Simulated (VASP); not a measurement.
# WS2 in VASP: single point with PBEsol

Aim: the single point of WS2 with PBEsol.

Program: VASP 6.6.1. These are calculated values, not measurements. Logs are shortened: lines on timing, memory, paths and dates and some standing lists are left out, and cuts for length are marked.

**1. The cell of the first run**

The cell holds a slab with vacuum, 3 atoms: a = 3.146 Å, b = 3.146 Å, c = 25.435 Å, α = 90.00°, β = 90.00°, γ = 120.00°.

**2. Single point, PBEsol**

INCAR

```
SYSTEM = WS2
ALGO = Normal ; DIPOL = 0.5 0.5 0.644
EDIFF = 1E-6 ; ENCUT = 400
GGA = PS ; GGA_COMPAT = .FALSE.
IDIPOL = 3 ; ISIF = 2
ISMEAR = 0 ; LASPH = .TRUE.
LCHARG = .TRUE. ; LDIPOL = .TRUE.
LELF = .TRUE. ; LREAL = .FALSE.
LVACPOTAV = .TRUE. ; LVHAR = .TRUE.
LWAVE = .FALSE. ; NBANDS = 20
NELM = 120 ; NELMDL = -8
PREC = Accurate ; SIGMA = 0.04
```

KPOINTS

```
k-points
0
G
  12 12 1
  0 0 0
```

POSCAR

```
WS2
1.0
    3.1458462089      0.0000000000      0.0000000000
   -1.5729231044      2.7243827333      0.0000000000
    0.0000000000      0.0000000000     25.4349690372
S W
2 1
Direct
    0.3333333333      0.6666666667      0.5815499117
    0.3333333333      0.6666666667      0.7060276057
    1.0000000000      0.0000000000      0.6445182253
```

Potentials or basis: VASP PAW PBE potentials, release 64 (S, W_sv).

Run with:

```
$ cat potpaw_PBE.64/S/POTCAR potpaw_PBE.64/W_sv/POTCAR > POTCAR
$ mpirun -np 1 vasp_std > vasp.out
```

OUTCAR:

```text
SYSTEM = WS2
   EDIFF = 1E-6
   ENCUT = 400
   GGA = PS
   ISIF = 2
   ISMEAR = 0
   LASPH = .TRUE.
   LREAL = .FALSE.
   NELM = 120
   NELMDL = -8
   PREC = Accurate

 ion  position               nearest neighbor table
   1  0.333  0.667  0.582-   3 2.42   3 2.42   3 2.42
   2  0.333  0.667  0.706-   3 2.40   3 2.40   3 2.40
   3  0.000  0.000  0.645-   2 2.40   2 2.40   2 2.40   1 2.42   1 2.42   1 2.42

  LATTYP: Found a hexagonal cell.
 ALAT       =     3.1458462089
 C/A-ratio  =     8.0852550787

  Lattice vectors:

 A1 = (   3.1458462089,   0.0000000000,   0.0000000000)
 A2 = (  -1.5729231044,   2.7243827333,   0.0000000000)
 A3 = (   0.0000000000,   0.0000000000,  25.4349690372)

Analysis of symmetry for initial positions (statically):
=====================================================================
 Subroutine PRICEL returns:
 Original cell was already a primitive cell.

 Routine SETGRP: Setting up the symmetry group for a
 hexagonal supercell.

 Subroutine GETGRP returns: Found  6 space group operations
 (whereof  6 operations were pure point group operations)
 out of a pool of 24 trial point group operations.

The static configuration has the point symmetry C_3v.

Analysis of symmetry for dynamics (positions and initial velocities):
=====================================================================
 Subroutine PRICEL returns:
 Original cell was already a primitive cell.

 Routine SETGRP: Setting up the symmetry group for a
 hexagonal supercell.

 Subroutine GETGRP returns: Found  6 space group operations
 (whereof  6 operations were pure point group operations)
 out of a pool of 24 trial point group operations.

The dynamic configuration has the point symmetry C_3v.

 Subroutine INISYM returns: Found  6 space group operations
 (whereof  6 operations are pure point group operations),
 and found     1 'primitive' translations

----------------------------------------------------------------------------------------

                                     Primitive cell

  volume of cell :     217.9901

  direct lattice vectors                    reciprocal lattice vectors
[... 80 lines left out ...]
   LASPH  =      T    aspherical Exc in radial PAW
   ENCUT  =  400.0 eV  29.40 Ry    5.42 a.u.   5.13  5.13 41.48*2*pi/ulx,y,z
   NELM   =    120;   NELMIN=  2; NELMDL= -8     # of ELM steps
   EDIFF  = 0.1E-05   stopping-criterion for ELM
   LREAL  =      F    real-space projection
   EDIFFG = 0.1E-04   stopping-criterion for IOM
   NSW    =      0    number of steps for IOM
   IBRION =     -1    ionic relax: 0-MD 1-quasi-New 2-CG
   NFREE  =      0    steps in history (QN), initial steepest desc. (CG)
   ISIF   =      2    stress and relaxation
   ISYM   =      2    0-nonsym 1-usesym 2-fastsym
   POTIM  = 0.5000    time-step for ionic-motion
   TEBEG  =    0.0;   TEEND  =   0.0 temperature during run
   PSTRESS=    0.0 pullay stress
   NELECT =      26.0000    total number of electrons
   NUPDOWN=      -1.0000    fix difference up-down
   EMIN   =  10.00;   EMAX   =-10.00  energy-range for DOS
   EFERMI =   0.00;   METHOD = LEGACY
   ISMEAR =     0;   SIGMA  =   0.04  broadening in eV -4-tet -1-fermi 0-gaus
   EFERMI_NEDOS =   21; number of points for ismear=-14 and -15
   IALGO  =     38    algorithm
   IMIX   =      4    mixing-type and parameters
     AMIX     =   0.40;   BMIX     =  1.00
     AMIX_MAG =   1.60;   BMIX_MAG =  1.00
  volume/ion in A,a.u.               =      72.66       490.36
  Fermi-wavevector in a.u.,A,eV,Ry     =   0.805849  1.522834  8.835523  0.649393
  Thomas-Fermi vector in A             =   1.914171
   LORBIT       =      0    0 simple, 1 ext, 2 COOP (PROOUT), +10 PAW based schemes
   GGA     = PS    functional components
   LHFCALC =     F    Hartree Fock is set to
   AEXX    =    0.0000 exact exchange contribution
   IVDW    =     0    specifies the selected vdW correction
   LEPSILON=     F    determine dielectric tensor
   LRPA    =     F    only Hartree local field effects (RPA)
 non-spin polarized calculation
 Gauss-broadening in eV      SIGMA  =   0.04
  energy-cutoff  :      400.00
  volume of cell :      217.99
 maximum number of plane-waves:      3987
 NGX is ok and might be reduce to    24
   NGX = 11   NGY = 11   NGZ = 83

 dipolmoment           0.000000      0.000000     -0.000992 electrons x Angstroem

 number of electron      25.9999997 magnetization

 dipolmoment           0.000000      0.000000      0.000920 electrons x Angstroem

 Free energy of the ion-electron system (eV)
  ---------------------------------------------------
  ext. energy  EPLUGINS =         0.00000000
  ---------------------------------------------------
  free energy    TOTEN  =       -25.23746259 eV

  energy without entropy =      -25.23746259  energy(sigma->0) =      -25.23746259

 E-fermi :  -2.2253     XC(G=0):  -3.0977

 val. band max:       -2.6444266962   @ k =   0.3333   0.3333   0.0000
 cond. band min:      -0.6913709166   @ k =   0.1667   0.1667   0.0000
 fundamental gap:      1.9530557796
 Fermi energy:        -2.2252883801

 k-point     1 :       0.0000    0.0000    0.0000
  band No.  band energies     occupation
      1     -76.5797      2.00000
      2     -40.8493      2.00000
      3     -40.6510      2.00000
      4     -40.6510      2.00000
      5     -17.4843      2.00000
      6     -15.8546      2.00000
[... 426 lines left out ...]
     19       4.5437      0.00000
     20       6.7033      0.00000

------------------------ aborting loop because EDIFF is reached ----------------------------------------

  FORCE on cell =-STRESS in cart. coord.  units (eV):
  Direction    XX          YY          ZZ          XY          YZ          ZX
  --------------------------------------------------------------------------------------
  -------------------------------------------------------------------------------------
  Total       -0.3240465     -0.3240465     -0.9757388     -0.0000000     -0.0000000      0.0000000
  in kB       -2.3816677     -2.3816677     -7.1714556     -0.0000000     -0.0000000      0.0000000
  external PRESSURE =      -3.9782637 kB  Pullay stress =       0.0000000 kB

 VOLUME and BASIS-vectors are now :
 -----------------------------------------------------------------------------
  energy-cutoff  :      400.00
  volume of cell :      217.99
      direct lattice vectors                 reciprocal lattice vectors
     3.145846209  0.000000000  0.000000000     0.317879494  0.183527811  0.000000000
    -1.572923104  2.724382733  0.000000000     0.000000000  0.367055622  0.000000000
     0.000000000  0.000000000 25.434969037     0.000000000  0.000000000  0.039315951

 POSITION                                       TOTAL-FORCE (eV/Angst)
 -----------------------------------------------------------------------------------
     -0.00000      1.81626     14.79170        -0.000000     -0.000000      0.596877
     -0.00000      1.81626     17.95779        -0.000000      0.000000      0.003542
      0.00000      0.00000     16.39330         0.000000      0.000000     -0.600418
 -----------------------------------------------------------------------------------
    total drift:                                0.000000      0.000000     -0.000280

  FREE ENERGIE OF THE ION-ELECTRON SYSTEM (eV)
  ---------------------------------------------------
  free  energy   TOTEN  =       -25.2374625859 eV

  energy  without entropy=      -25.2374625859  energy(sigma->0) =      -25.23746259

 vacuum level on the upper side and lower side of the slab         3.047         3.027
```

stdout:

```text
POSCAR found type information on POSCAR S W
 POSCAR found :  2 types and       3 ions
 scaLAPACK will be used
 -----------------------------------------------------------------------------
|                                                                             |
[... 23 lines left out ...]
|     field-free region was found. Please increase the size of  your cell     |
|     in the dimension of the dipole correction to obtain accurate            |
|     workfunction values.                                                    |
|                                                                             |
 -----------------------------------------------------------------------------
```

Run time: 89 s. Hardware: 1 thread of Intel Xeon 8481C, shared host; peak memory 0.32 GiB.

Results:

| Item | Value |
| --- | --- |
| Free energy | -25.2375 eV |
| Largest force | 0.600 eV/Å |
| Band gap on the k mesh | 1.95 eV (least direct gap 1.98 eV) |

Forces on the atoms (eV/Å):
```
S    0.000  0.000  0.597
S    0.000  0.000  0.004
W    0.000  0.000 -0.600
```

Caveat: the PAW data sets were made with another functional, which shifts forces and pressure a little; spin-orbit coupling is left out, which moves the levels of the heavy elements.
